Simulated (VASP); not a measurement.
A run of VASP 6.6.1 is set up as follows.

The input INCAR:

```
SYSTEM = MnO2
PREC     = Accurate       ! precision mode
ENCUT    = 700            ! plane-wave cutoff, eV
EDIFF    = 1E-6           ! SCF threshold, eV
ISMEAR   = -1             ! smearing method
SIGMA    = 0.05           ! smearing width, eV
LREAL    = .False.        ! projectors in reciprocal space
LASPH    = .True.         ! aspherical terms in the spheres
NELM     = 120            ! most SCF steps
ALGO     = Normal         ! electronic algorithm
ISIF     = 2              ! what is computed and relaxed
LWAVE    = .False.        ! write WAVECAR
LCHARG   = .True.         ! write CHGCAR
GGA      = PS             ! functional
LELF     = .True.         ! ELF
LVHAR    = .True.       
NBANDS   = 36             ! bands
GGA_COMPAT= .False.
```

File KPOINTS:

```
regular mesh
0
Gamma
  6 6 9
  0 0 0
```

Contents of POSCAR:

```
MnO2
1.0
    4.4004184607      0.0000000000      0.0000000000
    0.0000000000      4.4004184607      0.0000000000
    0.0000000000      0.0000000000      2.8670779400
Mn O
2 4
Direct
    0.5000000000      0.5000000000      0.5000000000
    0.0000000000      0.0000000000      0.0000000000
    0.8049161500      0.1950838500      0.5000000000
    0.6950838500      0.6950838500      0.0000000000
    0.1950838500      0.8049161500      0.5000000000
    0.3049161500      0.3049161500      0.0000000000
```

Potentials or basis: VASP PAW PBE potentials, release 64 (Mn_sv, O).

Command:

```sh
$ cat potpaw_PBE.64/Mn_sv/POTCAR potpaw_PBE.64/O/POTCAR > POTCAR
$ mpirun -np 1 vasp_std > vasp.out
```

Task: Estimate the largest force.

Result: 0.178 eV/Å.

Task: What does it give for the band gap on the k mesh?

Result: Zero (bands 27 and 28 overlap by 0.96 eV).

Task: What does it give for the pressure?

Result: -16.1 GPa.

Forces on the atoms (eV/Å):
```
Mn   0.000  0.000  0.000
Mn   0.000  0.000  0.000
O   -0.126  0.126  0.000
O    0.126  0.126  0.000
O    0.126 -0.126  0.000
O   -0.126 -0.126  0.000
```

Caveat: the stress differs along the axes, from -21 to -14 GPa; the PAW data sets were made with another functional, which shifts forces and pressure a little; the run has no spin polarisation; semilocal functionals often make such compounds metallic where correlation or magnetic order opens a gap, which also shifts bond lengths. Spin polarisation is off, so any magnetic state and its effect on volume and gap are missing.

Run time: the PBEsol single point behind this (6 atoms in its input) took 6.7 min of wall time on one MPI rank of AMD EPYC 7R43 (Zen 3). The host was shared with other jobs, which can slow a run.
